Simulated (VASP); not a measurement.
# Al3O2 (R-3m) in VASP: single point with PBE

Aim: the single point of Al3O2 with PBE.

Everything below comes from runs of VASP 6.6.1. Logs are shortened: lines on timing, memory, paths and dates and some standing lists are left out, and cuts for length are marked.

## (1) The cell of the first run

Symmetry: R-3m, No. 166, trigonal system. The conventional cell has a = 4.261 Å, b = 4.261 Å, c = 14.868 Å, α = 90.00°, β = 90.00°, γ = 120.00°. Al (site symmetry 3m) has 1 O at 1.80 Å within 2.4 Å. Within 3.3 Å of Al (site symmetry -3m) lie 6 O at 2.53 Å and 6 Al at 2.75 Å. Within 2.4 Å of O (site symmetry 3m) lie 1 Al at 1.80 Å.

## (2) Single point, PBE

POSCAR

```
Al3O2
1.0
    2.1302995015      1.2299289906      4.9561144103
   -2.1302995015      1.2299289906      4.9561144103
    0.0000000000     -2.4598579813      4.9561144103
Al O
3 2
Direct
    0.5843273802      0.5843273802      0.5843273802
    0.4156726198      0.4156726198      0.4156726198
    0.0000000000      0.0000000000      0.0000000000
    0.2946316749      0.2946316749      0.2946316749
    0.7053683251      0.7053683251      0.7053683251
```

INCAR.step1

```
SYSTEM = Al3O2
PREC = Accurate
ENCUT = 520
EDIFF = 1E-6
ISMEAR = 0
SIGMA = 0.1
LREAL = .FALSE.
LASPH = .TRUE.
NELM = 60
ALGO = Normal
ISIF = 2
LWAVE = .FALSE.
LCHARG = .TRUE.
GGA = PE
NBANDS = 18
```

KPOINTS.step1

```
Automatic mesh
0
G
  12 12 12
  0 0 0
```

INCAR.step2

```
SYSTEM = Al3O2
PREC = Accurate
ENCUT = 520
EDIFF = 1E-6
ISMEAR = -5
SIGMA = 0.1
LREAL = .FALSE.
LASPH = .TRUE.
NELM = 60
ALGO = Normal
ISIF = 2
LWAVE = .FALSE.
LCHARG = .FALSE.
GGA = PE
LORBIT = 11
NBANDS = 18
NEDOS = 2001
ICHARG = 11
```

KPOINTS.step2

```
Automatic mesh
0
G
  18 18 18
  0 0 0
```

Potentials or basis: VASP PAW PBE potentials, release 64 (Al, O).

On the command line:

```sh
$ cat potpaw_PBE.64/Al/POTCAR potpaw_PBE.64/O/POTCAR > POTCAR
$ cp INCAR.step1 INCAR
$ cp KPOINTS.step1 KPOINTS
$ mpirun -np 1 vasp_std > vasp.out
$ cp INCAR.step2 INCAR
$ cp KPOINTS.step2 KPOINTS
$ mpirun -np 1 vasp_std > vasp.out
```

OUTCAR:

```text
SYSTEM = Al3O2
   PREC = Accurate
   ENCUT = 520
   EDIFF = 1E-6
   ISMEAR = -5
   LREAL = .FALSE.
   LASPH = .TRUE.
   NELM = 60
   ISIF = 2
   GGA = PE
   LORBIT = 11
   ICHARG = 11

 ion  position               nearest neighbor table
   1  0.584  0.584  0.584-   5 1.80   2 2.51   4 2.54   4 2.54   4 2.54   3 2.75   3 2.75   3 2.75

   2  0.416  0.416  0.416-   4 1.80   1 2.51   5 2.54   5 2.54   5 2.54   3 2.75   3 2.75   3 2.75

   3  0.000  0.000  0.000-   5 2.53   4 2.53   5 2.53   5 2.53   4 2.53   4 2.53   2 2.75   1 2.75
                             2 2.75   1 2.75   2 2.75   1 2.75
   4  0.295  0.295  0.295-   2 1.80   3 2.53   3 2.53   3 2.53   1 2.54   1 2.54   1 2.54
   5  0.705  0.705  0.705-   1 1.80   3 2.53   3 2.53   3 2.53   2 2.54   2 2.54   2 2.54

  LATTYP: Found a trigonal (rhomboedric) cell.
 ALAT       =     5.5329893671
 COS(alpha) =     0.7035225573

  Lattice vectors:

 A1 = (   2.1302995015,   1.2299289906,   4.9561144103)
 A2 = (  -2.1302995015,   1.2299289906,   4.9561144103)
 A3 = (   0.0000000000,  -2.4598579813,   4.9561144103)

Analysis of symmetry for initial positions (statically):
=====================================================================
 Subroutine PRICEL returns:
 Original cell was already a primitive cell.

 Routine SETGRP: Setting up the symmetry group for a
 trigonal (rhombohedral) supercell.

 Subroutine GETGRP returns: Found 12 space group operations
 (whereof 12 operations were pure point group operations)
 out of a pool of 12 trial point group operations.

The static configuration has the point symmetry D_3d.

Analysis of symmetry for dynamics (positions and initial velocities):
=====================================================================
 Subroutine PRICEL returns:
 Original cell was already a primitive cell.

 Routine SETGRP: Setting up the symmetry group for a
 trigonal (rhombohedral) supercell.

 Subroutine GETGRP returns: Found 12 space group operations
 (whereof 12 operations were pure point group operations)
 out of a pool of 12 trial point group operations.

The dynamic configuration has the point symmetry D_3d.

 Subroutine INISYM returns: Found 12 space group operations
 (whereof 12 operations are pure point group operations),
 and found     1 'primitive' translations

[... 113 lines left out ...]
   NELECT =      21.0000    total number of electrons
   NUPDOWN=      -1.0000    fix difference up-down
   EMIN   =  10.00;   EMAX   =-10.00  energy-range for DOS
   EFERMI =   0.00;   METHOD = LEGACY
   ISMEAR =    -5;   SIGMA  =   0.10  broadening in eV -4-tet -1-fermi 0-gaus
   EFERMI_NEDOS =   21; number of points for ismear=-14 and -15
   IALGO  =     38    algorithm
   IMIX   =      4    mixing-type and parameters
     AMIX     =   0.40;   BMIX     =  1.00
     AMIX_MAG =   1.60;   BMIX_MAG =  1.00
  volume/ion in A,a.u.               =      15.58       105.16
  Fermi-wavevector in a.u.,A,eV,Ry     =   1.057491  1.998369 15.215232  1.118288
  Thomas-Fermi vector in A             =   2.192766
   LORBIT       =     11    0 simple, 1 ext, 2 COOP (PROOUT), +10 PAW based schemes
   GGA     = PE    functional components
   LHFCALC =     F    Hartree Fock is set to
   AEXX    =    0.0000 exact exchange contribution
   IVDW    =     0    specifies the selected vdW correction
   LEPSILON=     F    determine dielectric tensor
   LRPA    =     F    only Hartree local field effects (RPA)
 non-spin polarized calculation
 Fermi weights with tetrahedron method with Bloechl corrections
  energy-cutoff  :      520.00
  volume of cell :       77.91
 maximum number of plane-waves:      2118
 NGX is ok and might be reduce to    42

 number of electron      20.9999999 magnetization

 Free energy of the ion-electron system (eV)
  ---------------------------------------------------
  ext. energy  EPLUGINS =         0.00000000
  ---------------------------------------------------
  free energy    TOTEN  =       -23.96591310 eV

  energy without entropy =      -23.96591310  energy(sigma->0) =      -23.96591310

 E-fermi :   5.3045     XC(G=0):  -9.4682

 val. band max:        5.3105781172   @ k =  -0.3333   0.2778  -0.0000
 cond. band min:       5.2996295531   @ k =   0.2222   0.2222   0.0000
 fundamental gap:     -0.0109485641
 Fermi energy:         5.3045121132

 k-point     1 :       0.0000    0.0000    0.0000
  band No.  band energies     occupation
      1     -14.5171      2.00000
      2     -12.9959      2.00000
      3      -1.0533      2.00000
      4      -0.8701      2.00000
      5      -0.3030      2.00000
      6      -0.3030      2.00000
[... 481 lines left out ...]
      5      -0.7536      2.00000
      6       0.0087      2.00000
[... 10 lines left out ...]
     17      12.3432      0.00000
     18      13.1112      0.00000

 [... further k-points ...]

------------------------ aborting loop because EDIFF is reached ----------------------------------------

  FORCE on cell =-STRESS in cart. coord.  units (eV):
  Direction    XX          YY          ZZ          XY          YZ          ZX
  --------------------------------------------------------------------------------------
  -------------------------------------------------------------------------------------
  Total        0.0065068      0.0065068      0.0922534      0.0000000     -0.0000000     -0.0000000
  in kB        0.1338020      0.1338020      1.8970548      0.0000000     -0.0000000     -0.0000000
  external PRESSURE =       0.7215530 kB  Pullay stress =       0.0000000 kB

 VOLUME and BASIS-vectors are now :
 -----------------------------------------------------------------------------
  energy-cutoff  :      520.00
  volume of cell :       77.91
      direct lattice vectors                 reciprocal lattice vectors
     2.130299502  1.229928991  4.956114410     0.234708781  0.135509178  0.067256989
    -2.130299502  1.229928991  4.956114410    -0.234708781  0.135509178  0.067256989
     0.000000000 -2.459857981  4.956114410     0.000000000 -0.271018356  0.067256989

 POSITION                                       TOTAL-FORCE (eV/Angst)
 -----------------------------------------------------------------------------------
      0.00000     -0.00000      8.68798         0.000000      0.000000     -0.045884
      0.00000     -0.00000      6.18036         0.000000     -0.000000      0.045884
      0.00000      0.00000      0.00000         0.000000      0.000000     -0.000000
      0.00000     -0.00000      4.38068         0.000000      0.000000     -0.010846
      0.00000     -0.00000     10.48766         0.000000     -0.000000      0.010846
 -----------------------------------------------------------------------------------
    total drift:                               -0.000000     -0.000000      0.000000

  FREE ENERGIE OF THE ION-ELECTRON SYSTEM (eV)
  ---------------------------------------------------
  free  energy   TOTEN  =       -23.9659131015 eV

  energy  without entropy=      -23.9659131015  energy(sigma->0) =      -23.96591310

 total charge

# of ion       s       p       d       tot
------------------------------------------
    1        0.412   0.321   0.000   0.733
    2        0.412   0.321   0.000   0.733
    3        0.550   0.232   0.000   0.782
    4        1.593   3.377   0.000   4.970
    5        1.593   3.377   0.000   4.970
--------------------------------------------------
tot          4.559   7.629   0.000  12.188
```

OUTCAR.step1:

```text
SYSTEM = Al3O2
   PREC = Accurate
   ENCUT = 520
   EDIFF = 1E-6
   ISMEAR = 0
   LREAL = .FALSE.
[... 742 lines left out ...]
      0.00000      0.00000      0.00000         0.000000     -0.000000     -0.000000
      0.00000     -0.00000      4.38068         0.000000      0.000000     -0.038381
      0.00000     -0.00000     10.48766         0.000000     -0.000000      0.038381
 -----------------------------------------------------------------------------------
    total drift:                                0.000000     -0.000000      0.000000

  FREE ENERGIE OF THE ION-ELECTRON SYSTEM (eV)
  ---------------------------------------------------
  free  energy   TOTEN  =       -23.9763058464 eV

  energy  without entropy=      -23.9580404191  energy(sigma->0) =      -23.96717313
```

OSZICAR.step1:

```text
N       E                     dE             d eps       ncg     rms          rms(c)
DAV:   1     0.814160997728E+02    0.81416E+02   -0.88555E+03  6852   0.946E+02
DAV:   2    -0.197560586636E+02   -0.10117E+03   -0.96993E+02  9002   0.195E+02
DAV:   3    -0.274701730529E+02   -0.77141E+01   -0.76503E+01  8174   0.573E+01
DAV:   4    -0.275443088148E+02   -0.74136E-01   -0.74097E-01  8634   0.626E+00
DAV:   5    -0.275453761032E+02   -0.10673E-02   -0.10672E-02  8424   0.742E-01    0.110E+01
DAV:   6    -0.242528549195E+02    0.32925E+01   -0.17025E+01  7452   0.298E+01    0.542E+00
DAV:   7    -0.240263015943E+02    0.22655E+00   -0.13393E+00  7324   0.845E+00    0.217E+00
DAV:   8    -0.239790334076E+02    0.47268E-01   -0.28024E-01  7620   0.391E+00    0.541E-01
DAV:   9    -0.239760598079E+02    0.29736E-02   -0.19475E-02  8404   0.955E-01    0.357E-01
DAV:  10    -0.239766599597E+02   -0.60015E-03   -0.39185E-03  7570   0.433E-01    0.135E-01
DAV:  11    -0.239763038368E+02    0.35612E-03   -0.90630E-04  7452   0.215E-01    0.430E-02
DAV:  12    -0.239763029895E+02    0.84734E-06   -0.91004E-05  8290   0.726E-02    0.167E-02
DAV:  13    -0.239763062315E+02   -0.32420E-05   -0.62269E-06  7936   0.161E-02    0.558E-03
DAV:  14    -0.239763058464E+02    0.38516E-06   -0.17707E-06  6194   0.850E-03
   1 F= -.23976306E+02 E0= -.23967173E+02  d E =-.182654E-01
```

Wall time 43 min (1 thread of Intel Xeon 8259CL, shared host); peak memory 0.72 GiB.

Results:

* Valence electrons inside the program's atomic spheres: Al 0.73, 0.78 (each value once); O 4.97
